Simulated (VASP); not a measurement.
Cd2TeO:

```
CELL_PARAMETERS angstrom
1.88910 1.09068 6.41856
-1.88910 1.09068 6.41856
0.00000 -2.18135 6.41856
ATOMIC_POSITIONS crystal
O 0.00000 0.00000 0.00000
Te 0.50000 0.50000 0.50000
Cd 0.27220 0.27220 0.27220
Cd 0.72780 0.72780 0.72780
```

Base run:

* Program: VASP 6.6.1
* Functional: PBEsol
* Dispersion: D3(BJ)
* Potentials or basis: VASP PAW PBE potentials, release 64 (O, Te, Cd)
* Cutoff: 600 eV
* k mesh: 6 × 6 × 6
* Occupations: fermi-dirac, width 0.02 eV
* Spin: no spin polarisation

Its results: band gap on the k mesh zero (bands 18 and 19 overlap by 1.19 eV); pressure -4.7 GPa; largest force 0.163 eV/Å.

Task: The run is repeated on the same cell with these changes: dispersion from D3(BJ) to none; k mesh from 6 × 6 × 6 to 3 × 3 × 3. What comes out?

Result: Band gap on the k mesh zero (bands 18 and 19 overlap by 0.09 eV); pressure -1.0 GPa; largest force 0.288 eV/Å.

Several settings changed at once.

Caveats: some runs use coarse meshes; the PAW data sets were made with another functional, which shifts forces and pressure a little; spin-orbit coupling is left out, which moves the levels of the heavy elements; the cell stands under tension (at least some runs); semilocal functionals underestimate gaps, and a narrow one can read as zero (at least some runs).

Wall time of the runs with 4 atoms in the input: PBEsol single point, 86 s; PBEsol+D3(BJ) single point, 2.8 min. They ran on one MPI rank of Intel Xeon (Emerald Rapids). Launch command: `mpirun -np 1 vasp_std > vasp.out`. The times give a sense of scale, and aren't a controlled comparison. The hosts were shared, so the times are rough.
